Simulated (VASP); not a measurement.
A run of VASP 6.6.1 is set up as follows.

File INCAR:

```
SYSTEM = VBr2O
PREC = Accurate ; ENCUT = 520
EDIFF = 1E-6 ; ISMEAR = 0
SIGMA = 0.05 ; LREAL = .False.
LASPH = .True. ; NELM = 150
ALGO = Normal ; ISIF = 2
LWAVE = .False. ; LCHARG = .False.
ISPIN = 2 ; MAGMOM = 0 0 0 1
LORBIT = 11 ; LMAXMIX = 4
LDAU = .True. ; LDAUTYPE = 2
LDAUL = -1 -1 2 ; LDAUU = 0 0 4
LDAUJ = 0 0 0 ; LDAUPRINT = 1
GGA = CA ; NBANDS = 28
```

File KPOINTS:

```
regular mesh
0
Gamma
  6 5 3
  0 0 0
```

POSCAR

```
VBr2O
1.0
    3.6039328900      0.0000000000      0.0000000000
    0.0009709600      3.6672203600      0.0000000000
    1.7373650000      1.8053393200      6.5712065600
Br O V
2 1 1
Direct
    0.8699774200      0.3673161700      0.2693266200
    0.1300225800      0.6326838300      0.7306733800
    0.5000000000      0.0000000000      0.0000000000
    0.0000000000      0.0000000000      0.0000000000
```

Potentials or basis: VASP PAW LDA potentials, release 64 (Br, O, V_sv).

Run with:

```bash
$ cat potpaw_LDA.64/Br/POTCAR potpaw_LDA.64/O/POTCAR potpaw_LDA.64/V_sv/POTCAR > POTCAR
$ mpirun -np 1 vasp_std > vasp.out
```

(1) What does it give for the net moment?

(2) Predict the site moments.

(3) What does it give for the pressure?

(4) Estimate the largest force.

## Answers

(1) 1.00 μB per cell.

(2) Br -0.04; O -0.10; V +1.15 μB.

(3) -2.0 GPa.

(4) 0.109 eV/Å.

Run time: the LDA+U single point behind this (4 atoms in its input) took 93 s (wall time) on one MPI rank of Intel Xeon 6975P-C (Granite Rapids). The host was shared with other jobs.
